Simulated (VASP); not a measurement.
LiSi7O16 (a cell with a defect), 24 atoms in the cell. The cell holds a defect, 24 atoms: a = 8.726 Å, b = 8.726 Å, c = 7.186 Å, α = 65.69°, β = 65.69°, γ = 48.63°. 

| Item | Value |
| --- | --- |
| Program | VASP 6.6.1 |
| Task | single point |
| Functional | LDA |
| Potentials or basis | VASP PAW LDA potentials, release 64 (Si, Li_sv, O) |
| Cutoff | 650 eV |
| k mesh | 1 × 1 × 1, shifted |
| Occupations | fermi-dirac, width 0.01 eV |
| Spin | no spin polarisation |
| Dipole correction | no |
| Charge | -3 |
| Further INCAR settings | ALGO = Normal; EDIFF = 1e-06; NBANDS = 82; NELECT = 130.0 |

Potentials or basis: VASP PAW LDA potentials, release 64 (Si, Li_sv, O).

The run is started by

```console
$ cat potpaw_LDA.64/Si/POTCAR potpaw_LDA.64/Li_sv/POTCAR potpaw_LDA.64/O/POTCAR > POTCAR
$ mpirun -np 1 vasp_std > vasp.out
```

Hardware: 1 thread of Intel Xeon 8481C (shared host).

Problem. Estimate the wall time of this run.

Solution. It took 5 min on 1 thread of Intel Xeon 8481C, with other jobs on the host, peak memory 0.6 GiB. Counts: scf iterations 15, k points 4.
